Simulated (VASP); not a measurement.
# CdTe in VASP: a series of runs

The runs below take CdTe through single point, with r2SCAN.

All numbers are computed with VASP 6.6.1; they aren't measurements. Logs are shortened: lines on timing, memory, paths and dates and some standing lists are left out, and cuts for length are marked.

## Step 1: The cell of the first run

Symmetry: F-43m, No. 216, cubic system. The conventional cell has a = 6.557 Å, b = 6.557 Å, c = 6.557 Å, α = 90.00°, β = 90.00°, γ = 90.00°. Within 3.7 Å of Cd (site symmetry -43m) lie 4 Te at 2.84 Å. Te (site symmetry -43m) has 4 Cd at 2.84 Å within 3.7 Å.

## Step 2: Single point, r2SCAN

POSCAR

```
CdTe
1.0
    0.0000000000      3.2787246853      3.2787246853
    3.2787246853      0.0000000000      3.2787246853
    3.2787246853      3.2787246853      0.0000000000
Cd Te
1 1
Direct
    0.0000000000      0.0000000000      0.0000000000
    0.2500000000      0.2500000000      0.2500000000
```

INCAR.step1

```
SYSTEM = CdTe
PREC = Accurate ; ENCUT = 520
ISMEAR = 0 ; SIGMA = 0.05
LREAL = .FALSE. ; LASPH = .TRUE.
NELM = 80 ; NBANDS = 16
GGA = PE ; ALGO = Normal
EDIFF = 1E-4 ; LWAVE = .TRUE.
LCHARG = .FALSE.
```

INCAR.step2

```
SYSTEM = CdTe
PREC = Accurate ; ENCUT = 520
EDIFF = 1E-6 ; ISMEAR = 0
SIGMA = 0.05 ; LREAL = .FALSE.
LASPH = .TRUE. ; NELM = 80
ALGO = Normal ; ISIF = 2
LWAVE = .FALSE. ; LCHARG = .FALSE.
METAGGA = R2SCAN ; LMIXTAU = .TRUE.
NBANDS = 16 ; ISTART = 1
```

KPOINTS

```
Automatic mesh
0
G
  15 15 15
  0 0 0
```

Potentials or basis: VASP PAW PBE potentials, release 64 (Cd, Te).

Command:

```console
> cat potpaw_PBE.64/Cd/POTCAR potpaw_PBE.64/Te/POTCAR > POTCAR
> cp INCAR.step1 INCAR
> mpirun -np 1 vasp_std > vasp.out
> cp INCAR.step2 INCAR
> mpirun -np 1 vasp_std > vasp.out
```

OUTCAR:

```text
SYSTEM = CdTe
   PREC = Accurate
   ENCUT = 520
   EDIFF = 1E-6
   ISMEAR = 0
   LREAL = .FALSE.
   LASPH = .TRUE.
   NELM = 80
   ISIF = 2
   METAGGA = R2SCAN
   ISTART = 1

 ion  position               nearest neighbor table
   1  0.000  0.000  0.000-   2 2.84   2 2.84   2 2.84   2 2.84
   2  0.250  0.250  0.250-   1 2.84   1 2.84   1 2.84   1 2.84

  LATTYP: Found a face centered cubic cell.
 ALAT       =     6.5574493706

  Lattice vectors:

 A1 = (   0.0000000000,   3.2787246853,   3.2787246853)
 A2 = (   3.2787246853,   0.0000000000,   3.2787246853)
 A3 = (   3.2787246853,   3.2787246853,   0.0000000000)

Analysis of symmetry for initial positions (statically):
=====================================================================
 Subroutine PRICEL returns:
 Original cell was already a primitive cell.

 Routine SETGRP: Setting up the symmetry group for a
 face centered cubic supercell.

 Subroutine GETGRP returns: Found 24 space group operations
 (whereof 24 operations were pure point group operations)
 out of a pool of 48 trial point group operations.

The static configuration has the point symmetry T_d .

Analysis of symmetry for dynamics (positions and initial velocities):
=====================================================================
 Subroutine PRICEL returns:
 Original cell was already a primitive cell.

 Routine SETGRP: Setting up the symmetry group for a
 face centered cubic supercell.

 Subroutine GETGRP returns: Found 24 space group operations
 (whereof 24 operations were pure point group operations)
 out of a pool of 48 trial point group operations.

The dynamic configuration has the point symmetry T_d .

 Subroutine INISYM returns: Found 24 space group operations
 (whereof 24 operations are pure point group operations),
 and found     1 'primitive' translations

----------------------------------------------------------------------------------------

                                     Primitive cell

  volume of cell :      70.4928

  direct lattice vectors                    reciprocal lattice vectors
     0.000000000  3.278724685  3.278724685    -0.152498318  0.152498318  0.152498318
     3.278724685  0.000000000  3.278724685     0.152498318 -0.152498318  0.152498318
     3.278724685  3.278724685  0.000000000     0.152498318  0.152498318 -0.152498318

  length of vectors
     4.636816917  4.636816917  4.636816917     0.264134835  0.264134835  0.264134835

  position of ions in fractional coordinates (direct lattice)
     0.000000000  0.000000000  0.000000000
     0.250000000  0.250000000  0.250000000

  ion indices of the primitive-cell ions
   primitive index   ion index
                 1           1
                 2           2

----------------------------------------------------------------------------------------

 KPOINTS: Automatic mesh

Automatic generation of k-mesh.
 Grid dimensions read from file:
 generate k-points for:   15   15   15

 Generating k-lattice:

  Cartesian coordinates                     Fractional coordinates (reciprocal lattice)
    -0.010166555  0.010166555  0.010166555     0.066666667  0.000000000  0.000000000
     0.010166555 -0.010166555  0.010166555     0.000000000  0.066666667  0.000000000
     0.010166555  0.010166555 -0.010166555     0.000000000  0.000000000  0.066666667

  Length of vectors
     0.017608989  0.017608989  0.017608989

  Shift w.r.t. Gamma in fractional coordinates (k-lattice)
     0.000000000  0.000000000  0.000000000

 Subroutine IBZKPT returns following result:
 ===========================================

 Found    120 irreducible k-points:

 Following reciprocal coordinates:
            Coordinates               Weight
  0.000000  0.000000  0.000000      1.000000
  0.066667  0.000000  0.000000      8.000000
  0.133333  0.000000  0.000000      8.000000
  0.200000  0.000000  0.000000      8.000000
  0.266667  0.000000  0.000000      8.000000
  0.333333  0.000000  0.000000      8.000000
[... 16 lines left out ...]
  0.133333  0.133333  0.000000      6.000000
  0.200000  0.133333  0.000000     24.000000
 [... further k-points ...]
   k-points           NKPTS =    120   k-points in BZ     NKDIM =    120   number of bands    NBANDS=     16
   number of dos      NEDOS =    301   number of ions     NIONS =      2
   total plane-waves  NPLWV =  46656
   dimension x,y,z NGX =    36 NGY =   36 NGZ =   36
   dimension x,y,z NGXF=    72 NGYF=   72 NGZF=   72
   ions per type =               1   1
   NGX,Y,Z   is equivalent  to a cutoff of  12.91, 12.91, 12.91 a.u.
   NGXF,Y,Z  is equivalent  to a cutoff of  25.81, 25.81, 25.81 a.u.
 SYSTEM =  CdTe
   PREC   = accura    normal or accurate (medium, high low for compatibility)
   ISTART =      1    job   : 0-new  1-cont  2-samecut
   ICHARG =      0    charge: 1-file 2-atom 10-const
   ISPIN  =      1    spin polarized calculation?
   LNONCOLLINEAR =      F non collinear calculations
   LSORBIT =      F    spin-orbit coupling
   LASPH  =      T    aspherical Exc in radial PAW
   ENCUT  =  520.0 eV  38.22 Ry    6.18 a.u.   8.62  8.62  8.62*2*pi/ulx,y,z
   NELM   =     80;   NELMIN=  2; NELMDL=  0     # of ELM steps
   EDIFF  = 0.1E-05   stopping-criterion for ELM
   LREAL  =      F    real-space projection
   EDIFFG = 0.1E-04   stopping-criterion for IOM
   NSW    =      0    number of steps for IOM
   IBRION =     -1    ionic relax: 0-MD 1-quasi-New 2-CG
   NFREE  =      0    steps in history (QN), initial steepest desc. (CG)
   ISIF   =      2    stress and relaxation
   ISYM   =      2    0-nonsym 1-usesym 2-fastsym
   POTIM  = 0.5000    time-step for ionic-motion
   TEBEG  =    0.0;   TEEND  =   0.0 temperature during run
   PSTRESS=    0.0 pullay stress
   NELECT =      18.0000    total number of electrons
   NUPDOWN=      -1.0000    fix difference up-down
   EMIN   =  10.00;   EMAX   =-10.00  energy-range for DOS
   EFERMI =   0.00;   METHOD = LEGACY
   ISMEAR =     0;   SIGMA  =   0.05  broadening in eV -4-tet -1-fermi 0-gaus
   EFERMI_NEDOS =   21; number of points for ismear=-14 and -15
   IALGO  =     38    algorithm
   IMIX   =      4    mixing-type and parameters
     AMIX     =   0.40;   BMIX     =  1.00
     AMIX_MAG =   1.60;   BMIX_MAG =  1.00
  volume/ion in A,a.u.               =      35.25       237.85
  Fermi-wavevector in a.u.,A,eV,Ry     =   1.038606  1.962680 14.676630  1.078702
  Thomas-Fermi vector in A             =   2.173098
   LORBIT       =      0    0 simple, 1 ext, 2 COOP (PROOUT), +10 PAW based schemes
   METAGGA = R2SCAN    functional components
   LHFCALC =     F    Hartree Fock is set to
   AEXX    =    0.0000 exact exchange contribution
   IVDW    =     0    specifies the selected vdW correction
   LEPSILON=     F    determine dielectric tensor
   LRPA    =     F    only Hartree local field effects (RPA)
 non-spin polarized calculation
 Gauss-broadening in eV      SIGMA  =   0.05
  energy-cutoff  :      520.00
  volume of cell :       70.49
 maximum number of plane-waves:      1917
   NGX = 17   NGY = 17   NGZ = 17

 number of electron      18.0000005 magnetization

 Free energy of the ion-electron system (eV)
  ---------------------------------------------------
  ext. energy  EPLUGINS =         0.00000000
  ---------------------------------------------------
  free energy    TOTEN  =       -46.64577135 eV

  energy without entropy =      -46.64577135  energy(sigma->0) =      -46.64577135

 E-fermi :   2.0263     XC(G=0):  -8.9417

 val. band max:        1.7843733237   @ k =   0.0000   0.0000   0.0000
 cond. band min:       2.9430532016   @ k =   0.0000   0.0000   0.0000
 fundamental gap:      1.1586798780
 Fermi energy:         2.0263340706

 k-point     1 :       0.0000    0.0000    0.0000
  band No.  band energies     occupation
      1      -9.5403      2.00000
      2      -6.6614      2.00000
      3      -6.6614      2.00000
      4      -6.6614      2.00000
      5      -6.4038      2.00000
      6      -6.4038      2.00000
[... 8 lines left out ...]
     15      11.5539      0.00000
     16      11.5539      0.00000

 k-point     2 :       0.0667    0.0000    0.0000
  band No.  band energies     occupation
      1      -9.5239      2.00000
      2      -6.6583      2.00000
      3      -6.6583      2.00000
      4      -6.6481      2.00000
      5      -6.4041      2.00000
      6      -6.4041      2.00000
[... 8 lines left out ...]
     15      11.2238      0.00000
     16      11.2238      0.00000

 k-point     3 :       0.1333    0.0000    0.0000
  band No.  band energies     occupation
      1      -9.4774      2.00000
      2      -6.6495      2.00000
      3      -6.6495      2.00000
      4      -6.6067      2.00000
      5      -6.4046      2.00000
      6      -6.4046      2.00000
[... 8 lines left out ...]
     15      10.8185      0.00000
     16      10.8185      0.00000

 k-point     4 :       0.2000    0.0000    0.0000
  band No.  band energies     occupation
      1      -9.4089      2.00000
      2      -6.6370      2.00000
      3      -6.6370      2.00000
      4      -6.5338      2.00000
      5      -6.4046      2.00000
      6      -6.4046      2.00000
[... 8 lines left out ...]
     15      10.6190      0.00000
     16      10.6675      0.00000

 k-point     5 :       0.2667    0.0000    0.0000
  band No.  band energies     occupation
      1      -9.3306      2.00000
      2      -6.6237      2.00000
      3      -6.6237      2.00000
      4      -6.4276      2.00000
      5      -6.4035      2.00000
      6      -6.4035      2.00000
[... 8 lines left out ...]
     15      10.7140      0.00000
     16      10.7140      0.00000

 k-point     6 :       0.3333    0.0000    0.0000
  band No.  band energies     occupation
      1      -9.2564      2.00000
      2      -6.6122      2.00000
      3      -6.6122      2.00000
      4      -6.4010      2.00000
      5      -6.4010      2.00000
      6      -6.2950      2.00000
[... 8 lines left out ...]
     15      11.1159      0.00000
     16      11.1159      0.00000

 k-point     7 :       0.4000    0.0000    0.0000
  band No.  band energies     occupation
      1      -9.1993      2.00000
      2      -6.6041      2.00000
      3      -6.6041      2.00000
      4      -6.3979      2.00000
      5      -6.3979      2.00000
      6      -6.1605      2.00000
[... 8 lines left out ...]
     15      11.7497      0.00000
     16      11.7497      0.00000

 k-point     8 :       0.4667    0.0000    0.0000
  band No.  band energies     occupation
      1      -9.1685      2.00000
      2      -6.6000      2.00000
      3      -6.6000      2.00000
      4      -6.3958      2.00000
      5      -6.3958      2.00000
      6      -6.0705      2.00000
[... 8 lines left out ...]
     15      12.4340      0.00000
     16      12.4340      0.00000

 k-point     9 :       0.0667    0.0667    0.0000
  band No.  band energies     occupation
      1      -9.5185      2.00000
      2      -6.6553      2.00000
      3      -6.6553      2.00000
      4      -6.6475      2.00000
      5      -6.4057      2.00000
      6      -6.4026      2.00000
[... 8 lines left out ...]
     15      10.7833      0.00000
     16      11.5945      0.00000
[... 172 lines left out ...]
 k-point    19 :      -0.2667    0.0667    0.0000
  band No.  band energies     occupation
      1      -9.2951      2.00000
      2      -6.6195      2.00000
      3      -6.6125      2.00000
      4      -6.4085      2.00000
      5      -6.4074      2.00000
      6      -6.3655      2.00000
[... 8 lines left out ...]
     15      10.5937      0.00000
     16      11.4399      0.00000

 k-point    20 :      -0.2000    0.0667    0.0000
  band No.  band energies     occupation
      1      -9.3720      2.00000
      2      -6.6330      2.00000
      3      -6.6247      2.00000
      4      -6.4938      2.00000
      5      -6.4086      2.00000
      6      -6.3986      2.00000
[... 8 lines left out ...]
     15      10.6347      0.00000
     16      11.2569      0.00000

 k-point    21 :      -0.1333    0.0667    0.0000
  band No.  band energies     occupation
      1      -9.4437      2.00000
      2      -6.6457      2.00000
      3      -6.6378      2.00000
      4      -6.5766      2.00000
      5      -6.4078      2.00000
      6      -6.4014      2.00000
[... 8 lines left out ...]
     15      10.6866      0.00000
     16      11.0282      0.00000

 k-point    22 :      -0.0667    0.0667    0.0000
  band No.  band energies     occupation
      1      -9.4975      2.00000
      2      -6.6548      2.00000
      3      -6.6498      2.00000
      4      -6.6273      2.00000
      5      -6.4060      2.00000
      6      -6.4028      2.00000
[... 8 lines left out ...]
     15      10.7156      0.00000
     16      11.0933      0.00000

 k-point    23 :       0.1333    0.1333    0.0000
  band No.  band energies     occupation
      1      -9.4567      2.00000
      2      -6.6378      2.00000
      3      -6.6378      2.00000
      4      -6.6047      2.00000
      5      -6.4099      2.00000
      6      -6.3990      2.00000
[... 8 lines left out ...]
     15      10.8976      0.00000
     16      11.7154      0.00000

 k-point    24 :       0.2000    0.1333    0.0000
  band No.  band energies     occupation
      1      -9.4057      2.00000
      2      -6.6280      2.00000
      3      -6.6248      2.00000
      4      -6.5579      2.00000
      5      -6.4099      2.00000
      6      -6.3969      2.00000
[... 8 lines left out ...]
     15      11.4464      0.00000
     16      11.6249      0.00000

 [... further k-points ...]

------------------------ aborting loop because EDIFF is reached ----------------------------------------

  FORCE on cell =-STRESS in cart. coord.  units (eV):
  Direction    XX          YY          ZZ          XY          YZ          ZX
  --------------------------------------------------------------------------------------
  -------------------------------------------------------------------------------------
  Total        0.0507641      0.0507641      0.0507641      0.0000000      0.0000000      0.0000000
  in kB        1.1537795      1.1537795      1.1537795      0.0000000      0.0000000      0.0000000
  external PRESSURE =       1.1537795 kB  Pullay stress =       0.0000000 kB

 VOLUME and BASIS-vectors are now :
 -----------------------------------------------------------------------------
  energy-cutoff  :      520.00
  volume of cell :       70.49
      direct lattice vectors                 reciprocal lattice vectors
     0.000000000  3.278724685  3.278724685    -0.152498318  0.152498318  0.152498318
     3.278724685  0.000000000  3.278724685     0.152498318 -0.152498318  0.152498318
     3.278724685  3.278724685  0.000000000     0.152498318  0.152498318 -0.152498318

 POSITION                                       TOTAL-FORCE (eV/Angst)
 -----------------------------------------------------------------------------------
      0.00000      0.00000      0.00000        -0.000000     -0.000000     -0.000000
      1.63936      1.63936      1.63936         0.000000      0.000000      0.000000
 -----------------------------------------------------------------------------------
    total drift:                               -0.000001     -0.000001     -0.000001

  FREE ENERGIE OF THE ION-ELECTRON SYSTEM (eV)
  ---------------------------------------------------
  free  energy   TOTEN  =       -46.6457713501 eV

  energy  without entropy=      -46.6457713501  energy(sigma->0) =      -46.64577135
```

It took 8.1 min on 1 thread of Intel Xeon 8259CL, shared host; peak memory 0.32 GiB.

Results:

```yaml
Free_energy: -46.6458 eV
Pressure: 0.1 GPa
Band_gap_on_the_k_mesh: 1.16 eV
```

Caveat: the PAW data sets were made with another functional, which shifts forces and pressure a little; spin-orbit coupling is left out, which moves the levels of the heavy elements; an odd mesh through Γ misses points on the zone boundary, where band edges can lie.

## Step 3: Single point, r2SCAN (atom 1 (Cd) moved 0.05 Å along y)

Edit POSCAR of step 2 so:

```diff
@@ -8,3 +8,3 @@
 Direct
-    0.0000000000      0.0000000000      0.0000000000
+    0.0076249159     -0.0076249159      0.0076249159
     0.2500000000      0.2500000000      0.2500000000
```

INCAR.step1

```
ALGO = Normal
EDIFF = 1E-4
ENCUT = 520
GGA = PE
ISMEAR = 0
LASPH = T
LCHARG = F
LREAL = F
LWAVE = T
NBANDS = 16
NELM = 60
PREC = Accurate
SIGMA = 0.05
```

INCAR.step2

```
ALGO = Normal
EDIFF = 1E-6
ENCUT = 520
ISIF = 2
ISMEAR = 0
ISTART = 1
LASPH = T
LCHARG = F
LMIXTAU = T
LREAL = F
LWAVE = F
METAGGA = R2SCAN
NBANDS = 16
NELM = 60
PREC = Accurate
SIGMA = 0.05
```

KPOINTS

```
k-points
0
Gamma
  10 10 10
```

Potentials or basis: VASP PAW PBE potentials, release 64 (Cd, Te).

Command:

```console
> cat potpaw_PBE.64/Cd/POTCAR potpaw_PBE.64/Te/POTCAR > POTCAR
> cp INCAR.step1 INCAR
> mpirun -np 1 vasp_std > vasp.out
> cp INCAR.step2 INCAR
> mpirun -np 1 vasp_std > vasp.out
```

Wall time 12 min (1 thread of Intel Xeon 8259CL, shared host); peak memory 0.36 GiB.

It converged, with:

```
Free energy            : -46.6405 eV
Pressure               : 0.1 GPa
Largest force          : 0.206 eV/Å
Band gap on the k mesh : 1.12 eV
```

Forces on the atoms (eV/Å):
```
Cd   0.000 -0.206  0.000
Te   0.000  0.206  0.000
```

Stress tensor (GPa, compression positive):
```
0.16 0.00 0.61
0.00 0.13 0.00
0.61 0.00 0.16
```

Levels at points of the mesh, in eV from the valence-band top:
| k point | band 7 | band 8 | band 9 | band 10 | band 11 | band 12 |
| --- | --- | --- | --- | --- | --- | --- |
| (0.00, 0.00, 0.00) | -0.08 | -0.03 | 0.00 | 1.12 | 4.99 | 5.02 |
| (0.50, 0.00, 0.00) | -4.27 | -0.82 | -0.72 | 2.11 | 5.45 | 5.63 |
| (0.00, 0.50, 0.00) | -4.39 | -0.83 | -0.73 | 2.20 | 5.50 | 5.68 |
| (0.50, 0.50, 0.00) | -4.22 | -1.83 | -1.82 | 2.92 | 2.95 | 9.22 |
| (0.50, 0.00, 0.50) | -4.21 | -1.85 | -1.81 | 2.85 | 3.02 | 9.22 |

Caveat: the cell differs from its parent crystal (atom 1 (Cd) moved 0.05 Å along y); the PAW data sets were made with another functional, which shifts forces and pressure a little; spin-orbit coupling is left out, which moves the levels of the heavy elements.
